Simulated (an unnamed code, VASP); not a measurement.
Two plane-wave programs on BiTeI

The input INCAR:

```
SYSTEM = BiTeI
PREC = Accurate
ENCUT = 400
EDIFF = 1E-6
ISMEAR = 0
SIGMA = 0.01
LREAL = .FALSE.
LASPH = .TRUE.
NELM = 200
ALGO = Normal
ISIF = 2
LWAVE = .FALSE.
LCHARG = .FALSE.
LNONCOLLINEAR = .TRUE.
MAGMOM = 0 0 0 0 0 0 0 0 0
LORBIT = 11
LSORBIT = .TRUE.
GGA_COMPAT = .FALSE.
LORBMOM = .TRUE.
LDIPOL = .TRUE.
IDIPOL = 3
DIPOL = 0.5 0.5 0.292
GGA = PE
NBANDS = 41
NELMDL = -8
```

The input KPOINTS:

```
Automatic mesh
0
G
  6 6 1
  0 0 0
```

File POSCAR:

```
BiTeI
1.0
    4.4018413670      0.0000000000      0.0000000000
   -2.2009206835      3.8121064472      0.0000000000
    0.0000000000      0.0000000000     30.7952756536
Bi Te I
1 1 1
Direct
    0.0000000000      0.0000000000      0.2962930924
    0.3333333333      0.6666666667      0.3512277684
    0.6666666667      0.3333333333      0.2292369997
```

Input for the unnamed code:

```yaml
crystal:
  lattice:
    - [4.401841367, 0.0, 0.0]
    - [-2.2009206835, 3.8121064472, 0.0]
    - [0.0, 0.0, 30.7952756536]
  atoms:
    - { symbol: Bi, position: [0.0, 0.0, 0.2962930924] }
    - { symbol: Te, position: [0.3333333333, 0.6666666667, 0.3512277684] }
    - { symbol: I, position: [0.6666666667, 0.3333333333, 0.2292369997] }
  periodic: [true, true, false]
kpoints:
  mp_grid: { grid: [6, 6, 1] }
hamiltonian:
  xc: pbe
scf:
  occupations: { method: fixed }
  n_extra_bands: 28
magnetization:
  noncollinear: true
  spin_orbit: true
output:
  optics: { e_range: [0, 13], de: 0.05, sigma: 0.1, bands: scf }
```

Alike in both runs: task single point; functional PBE; k mesh 6 × 6 × 1; non-collinear spin, spin-orbit coupling.

```csv
,VASP,unnamed code
version,VASP 6.6.1,unnamed code
potentials or method,"VASP PAW PBE potentials, release 64 (Bi_d, Te, I)","plane waves, PAW"
plane-wave cutoff (eV),400,420
occupations,"gaussian, width 0.01 eV",fixed
valence electrons in the cell,28,48
```

```csv
,VASP,unnamed code,unnamed code less VASP
net moment per atom (μB),0.00,0.00,0.000
```

VASP's potentials hold 28 valence electrons a cell and the unnamed code's 48, so a difference there can come from the potentials and not from the codes. The unnamed code's warnings: optics gap not shown off mesh.

Time and hardware:

- unnamed code: 193 s of wall time on 4 threads of an Arm Neoverse V1, started by `dft run input.yaml --threads 4 --pin off --max-ram 5529MiB --backend cpu --events-out ev --progress --plain --runs-dir out`.

Each time is that of a single run on a shared host, so it is rough. A time includes anything else that the run computed. The unnamed code was a development build. These times show the scale of the cost.
